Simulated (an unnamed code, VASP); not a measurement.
## BaTiO3 in VASP and in the unnamed code

```
Ba Ti O
1.0
     4.01945    0.00000    0.00000
     0.00000    4.01945    0.00000
     0.00000    0.00000    4.01945
Ba Ti O
1 1 3
Direct
  0.00000 0.00000 0.00000
  0.50000 0.50000 0.50000
  0.50000 0.50000 0.00000
  0.00000 0.50000 0.50000
  0.50000 0.00000 0.50000
```

Alike in both runs: functional PBE; k mesh 8 × 8 × 8; occupations gaussian, width 0.02 eV; no spin polarisation.

The unnamed code relaxed the structure, and its values are those at the end. VASP's run is a single point on that final structure, the one shown.

```csv
,VASP,unnamed code
version,VASP 6.6.1,unnamed code
potentials or method,"VASP PAW PBE potentials, release 64 (Ba_sv, Ti_sv, O_h)","scalar-relativistic, plane waves, PAW"
plane-wave cutoff (eV),1340,420
valence electrons in the cell,40,40
```

|  | VASP | unnamed code | unnamed code less VASP |
| --- | --- | --- | --- |
| gap on the k mesh at the Fermi level (eV) | 1.72 | 1.79 | +0.064 |
| least direct gap on the mesh (eV) | 1.88 | 1.90 | +0.022 |
| pressure (GPa) | 1.5 | 0.0 | -1.51 |

Neither program's run includes spin-orbit coupling.

Run times:

- unnamed code: 6.2 s of wall time on 8 threads of an Intel Xeon Platinum 8259CL (Skylake/Cascade Lake), started by `dft run input.yaml --threads 8 --pin off --max-ram 22528MiB --backend cpu --events-out ev --progress --plain --runs-dir out`.

Each run was timed once on a shared host, so it is rough. The unnamed code's time covers its whole relaxation, of 6 steps. The unnamed code was a development build.
